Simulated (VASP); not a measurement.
# Au (Fm-3m) in VASP: phonons with PBEsol+D3(BJ)

Aim: the phonons of Au with PBEsol+D3(BJ).

Program: VASP 6.6.1. These are calculated values, not measurements. Logs are shortened: lines on timing, memory, paths and dates and some standing lists are left out, and cuts for length are marked.

## 1. The cell of the first run

Symmetry: Fm-3m, No. 225, cubic system. Conventional cell: a = 4.070 Å, b = 4.070 Å, c = 4.070 Å, α = 90.00°, β = 90.00°, γ = 90.00°. Au (site symmetry m-3m) has 12 Au at 2.88 Å within 3.8 Å.

## 2. Phonons, PBEsol+D3(BJ)

The input, INCAR:

```
PREC = Accurate
ENCUT = 500
EDIFF = 1E-8
ISMEAR = 0
SIGMA = 0.3
LREAL = False
LASPH = True
NELM = 120
ALGO = Normal
ISIF = 2
LWAVE = False
LCHARG = False
GGA = PS
IVDW = 12
NBANDS = 12
IBRION = 6
NFREE = 2
POTIM = 0.015
NSW = 1
GGA_COMPAT = False
```

The input, KPOINTS:

```
regular mesh
0
Gamma
  14 14 14
```

The input, POSCAR:

```
Au
1.0
    0.0000000000      2.0350000000      2.0350000000
    2.0350000000      0.0000000000      2.0350000000
    2.0350000000      2.0350000000      0.0000000000
Au
1
Direct
    0.0000000000      0.0000000000      0.0000000000
```

Potentials or basis: VASP PAW PBE potentials, release 64 (Au).

Command:

```bash
> cat potpaw_PBE.64/Au/POTCAR > POTCAR
> mpirun -np 1 vasp_std > vasp.out
```

OUTCAR:

```text
PREC = Accurate
   ENCUT = 500
   EDIFF = 1E-8
   ISMEAR = 0
   LREAL = False
   LASPH = True
   NELM = 120
   ISIF = 2
   GGA = PS
   IVDW = 12
   IBRION = 6
   NFREE = 2
   POTIM = 0.015
   NSW = 1
 IVDW          = 12

 ion  position               nearest neighbor table
   1  0.000  0.000  0.000-

  LATTYP: Found a face centered cubic cell.
 ALAT       =     4.0700000000

  Lattice vectors:

 A1 = (   0.0000000000,   2.0350000000,   2.0350000000)
 A2 = (   2.0350000000,   0.0000000000,   2.0350000000)
 A3 = (   2.0350000000,   2.0350000000,   0.0000000000)

Analysis of symmetry for initial positions (statically):
=====================================================================
 Subroutine PRICEL returns:
 Original cell was already a primitive cell.

 Routine SETGRP: Setting up the symmetry group for a
 face centered cubic supercell.

 Subroutine GETGRP returns: Found 48 space group operations
 (whereof 48 operations were pure point group operations)
 out of a pool of 48 trial point group operations.

The static configuration has the point symmetry O_h .

Analysis of symmetry for dynamics (positions and initial velocities):
=====================================================================
 Subroutine PRICEL returns:
 Original cell was already a primitive cell.

 Routine SETGRP: Setting up the symmetry group for a
 face centered cubic supercell.

 Subroutine GETGRP returns: Found 48 space group operations
 (whereof 48 operations were pure point group operations)
 out of a pool of 48 trial point group operations.

The dynamic configuration has the point symmetry O_h .

 Subroutine INISYM returns: Found 48 space group operations
 (whereof 48 operations are pure point group operations),
 and found     1 'primitive' translations

----------------------------------------------------------------------------------------

                                     Primitive cell

  volume of cell :      16.8548

  direct lattice vectors                    reciprocal lattice vectors
     0.000000000  2.035000000  2.035000000    -0.245700246  0.245700246  0.245700246
     2.035000000  0.000000000  2.035000000     0.245700246 -0.245700246  0.245700246
     2.035000000  2.035000000  0.000000000     0.245700246  0.245700246 -0.245700246

  length of vectors
     2.877924599  2.877924599  2.877924599     0.425565309  0.425565309  0.425565309

  position of ions in fractional coordinates (direct lattice)
     0.000000000  0.000000000  0.000000000

  ion indices of the primitive-cell ions
   primitive index   ion index
                 1           1

----------------------------------------------------------------------------------------

 KPOINTS: regular mesh

Automatic generation of k-mesh.
 Grid dimensions read from file:
 generate k-points for:   14   14   14

 Generating k-lattice:

  Cartesian coordinates                     Fractional coordinates (reciprocal lattice)
    -0.017550018  0.017550018  0.017550018     0.071428571  0.000000000  0.000000000
     0.017550018 -0.017550018  0.017550018     0.000000000  0.071428571  0.000000000
     0.017550018  0.017550018 -0.017550018     0.000000000  0.000000000  0.071428571

  Length of vectors
     0.030397522  0.030397522  0.030397522

  Shift w.r.t. Gamma in fractional coordinates (k-lattice)
     0.000000000  0.000000000  0.000000000

 Subroutine IBZKPT returns following result:
 ===========================================

 Found    104 irreducible k-points:

 Following reciprocal coordinates:
            Coordinates               Weight
  0.000000  0.000000  0.000000      1.000000
  0.071429  0.000000  0.000000      8.000000
  0.142857  0.000000  0.000000      8.000000
  0.214286  0.000000  0.000000      8.000000
  0.285714  0.000000  0.000000      8.000000
  0.357143  0.000000  0.000000      8.000000
[... 16 lines left out ...]
  0.214286  0.142857  0.000000     24.000000
  0.285714  0.142857  0.000000     24.000000
 [... further k-points ...]
   k-points           NKPTS =    104   k-points in BZ     NKDIM =    104   number of bands    NBANDS=     12
   number of dos      NEDOS =    301   number of ions     NIONS =      1
   total plane-waves  NPLWV =  13824
   dimension x,y,z NGX =    24 NGY =   24 NGZ =   24
   dimension x,y,z NGXF=    48 NGYF=   48 NGZF=   48
   ions per type =               1
   NGX,Y,Z   is equivalent  to a cutoff of  13.86, 13.86, 13.86 a.u.
   NGXF,Y,Z  is equivalent  to a cutoff of  27.73, 27.73, 27.73 a.u.
 SYSTEM =  unknown system
   PREC   = accura    normal or accurate (medium, high low for compatibility)
   ISTART =      0    job   : 0-new  1-cont  2-samecut
   ICHARG =      2    charge: 1-file 2-atom 10-const
   ISPIN  =      1    spin polarized calculation?
   LNONCOLLINEAR =      F non collinear calculations
   LSORBIT =      F    spin-orbit coupling
   LASPH  =      T    aspherical Exc in radial PAW
   ENCUT  =  500.0 eV  36.75 Ry    6.06 a.u.   5.25  5.25  5.25*2*pi/ulx,y,z
   NELM   =    120;   NELMIN=  2; NELMDL= -5     # of ELM steps
   EDIFF  = 0.1E-07   stopping-criterion for ELM
   LREAL  =      F    real-space projection
   EDIFFG = 0.1E-06   stopping-criterion for IOM
   NSW    =     49    number of steps for IOM
   IBRION =      6    ionic relax: 0-MD 1-quasi-New 2-CG
   NFREE  =      2    steps in history (QN), initial steepest desc. (CG)
   ISIF   =      2    stress and relaxation
   ISYM   =      2    0-nonsym 1-usesym 2-fastsym
   POTIM  = 0.0150    time-step for ionic-motion
   TEBEG  =    0.0;   TEEND  =   0.0 temperature during run
   PSTRESS=    0.0 pullay stress
   NELECT =      11.0000    total number of electrons
   NUPDOWN=      -1.0000    fix difference up-down
   EMIN   =  10.00;   EMAX   =-10.00  energy-range for DOS
   EFERMI =   0.00;   METHOD = LEGACY
   ISMEAR =     0;   SIGMA  =   0.30  broadening in eV -4-tet -1-fermi 0-gaus
   EFERMI_NEDOS =   21; number of points for ismear=-14 and -15
   IALGO  =     38    algorithm
   IMIX   =      4    mixing-type and parameters
     AMIX     =   0.40;   BMIX     =  1.00
     AMIX_MAG =   1.60;   BMIX_MAG =  1.00
  volume/ion in A,a.u.               =      16.85       113.74
  Fermi-wavevector in a.u.,A,eV,Ry     =   1.420032  2.683470 27.436005  2.016489
  Thomas-Fermi vector in A             =   2.540990
   LORBIT       =      0    0 simple, 1 ext, 2 COOP (PROOUT), +10 PAW based schemes
   GGA     = PS    functional components
   LHFCALC =     F    Hartree Fock is set to
   AEXX    =    0.0000 exact exchange contribution
   IVDW    =    12    specifies the selected vdW correction
   LEPSILON=     F    determine dielectric tensor
   LRPA    =     F    only Hartree local field effects (RPA)
 finite differences with symmetry
 non-spin polarized calculation
 Gauss-broadening in eV      SIGMA  =   0.30
  energy-cutoff  :      500.00
  volume of cell :       16.85
 maximum number of plane-waves:       444
 NGX is ok and might be reduce to    24

--------------------------------------- Ionic step        1  -------------------------------------------

 number of electron      10.9999999 magnetization

 Free energy of the ion-electron system (eV)
  ---------------------------------------------------
  ext. energy  EPLUGINS =         0.00000000
  ---------------------------------------------------
  free energy    TOTEN  =        -3.92792799 eV

  energy without entropy =       -3.91331609  energy(sigma->0) =       -3.92062204

------------------------ aborting loop because EDIFF is reached ----------------------------------------

 Edisp (eV)   -0.63869

 E8    (eV) :    -0.4317
[... 69 lines left out ...]
--------------------------------------- Ionic step        3  -------------------------------------------

 number of electron      11.0000000 magnetization

 Free energy of the ion-electron system (eV)
  ---------------------------------------------------
  ext. energy  EPLUGINS =         0.00000000
  ---------------------------------------------------
  free energy    TOTEN  =        -3.92792801 eV

  energy without entropy =       -3.91331610  energy(sigma->0) =       -3.92062206

 E-fermi :   9.4473     XC(G=0): -12.9508

 val. band max:        9.3422864494   @ k =   0.5000   0.2857   0.1429
 cond. band min:       9.4871577977   @ k =   0.5000   0.3571   0.1429
 fundamental gap:      0.1448713483
 Fermi energy:         9.4472606160

 k-point     1 :       0.0000    0.0000    0.0000
  band No.  band energies     occupation
      1      -0.5755      2.00000
      2       4.7221      2.00000
      3       4.7221      2.00000
      4       4.7221      2.00000
      5       6.2821      2.00000
      6       6.2821      2.00000
      7      23.9477      0.00000
      8      28.0066      0.00000
      9      28.0066      0.00000
     10      28.0066      0.00000
     11      32.9091      0.00000
     12      37.6946      0.00000
[... 331 lines left out ...]
 k-point    24 :       0.2857    0.1429    0.0000
  band No.  band energies     occupation
      1       1.6751      2.00000
      2       3.9773      2.00000
      3       5.0138      2.00000
      4       5.4277      2.00000
      5       6.3103      2.00000
      6       6.8599      2.00000
      7      21.5100      0.00000
      8      25.5823      0.00000
      9      25.9087      0.00000
     10      27.8443      0.00000
     11      30.6740      0.00000
     12      33.9440      0.00000

 [... further k-points ...]

------------------------ aborting loop because EDIFF is reached ----------------------------------------

 Edisp (eV)   -0.63869

 E8    (eV) :    -0.4317
[... 24 lines left out ...]
  FREE ENERGIE OF THE ION-ELECTRON SYSTEM (eV)
  ---------------------------------------------------
  free  energy   TOTEN  =        -4.5666187974 eV

  energy  without entropy=       -4.5520068896  energy(sigma->0) =       -4.55931284

 INTERNAL STRAIN TENSORS FROM DISPLACED ATOMS
 ============================================

 INTERNAL STRAIN TENSOR FOR ION    1 for displacements in x,y,z  (eV/Angst):
          X           Y           Z          XY          YZ          ZX
  --------------------------------------------------------------------------------
  x     0.00000     0.00000     0.00000     0.00000     0.00000     0.00000
  y     0.00000     0.00000     0.00000     0.00000     0.00000     0.00000
  z     0.00000     0.00000     0.00000     0.00000     0.00000     0.00000

 Eigenvectors and eigenvalues of the dynamical matrix
 ----------------------------------------------------

   1 f  =    0.000000 THz     0.000000 2PiTHz    0.000000 cm-1     0.000000 meV
             X         Y         Z           dx          dy          dz
      0.000000  0.000000  0.000000     0.057050   -0.998371    0.000000

   2 f  =    0.000000 THz     0.000000 2PiTHz    0.000000 cm-1     0.000000 meV
             X         Y         Z           dx          dy          dz
      0.000000  0.000000  0.000000     0.000000    0.000000    1.000000

   3 f  =    0.000000 THz     0.000000 2PiTHz    0.000000 cm-1     0.000000 meV
             X         Y         Z           dx          dy          dz
      0.000000  0.000000  0.000000    -0.998371   -0.057050    0.000000

 ELASTIC MODULI CONTR FROM IONIC RELAXATION (kBar)
 Direction    XX          YY          ZZ          XY          YZ          ZX
 --------------------------------------------------------------------------------
 XX           0.0000      0.0000      0.0000      0.0000      0.0000      0.0000
 YY           0.0000      0.0000      0.0000      0.0000      0.0000      0.0000
 ZZ           0.0000      0.0000      0.0000      0.0000      0.0000      0.0000
 XY           0.0000      0.0000      0.0000      0.0000      0.0000      0.0000
 YZ           0.0000      0.0000      0.0000      0.0000      0.0000      0.0000
 ZX           0.0000      0.0000      0.0000      0.0000      0.0000      0.0000
 --------------------------------------------------------------------------------
```

Run time: 45 s. Hardware: 1 thread of Intel Xeon 8481C, shared host; peak memory 0.17 GiB.

Results:

| Property | Result |
| --- | --- |
| Dispersion energy per atom | -0.639 eV |

Caveat: the cell stands under pressure or tension, which shifts response properties; three body term missing; so wide a smearing shifts energies and pressures; spin-orbit coupling is left out, which moves the levels of the heavy elements.
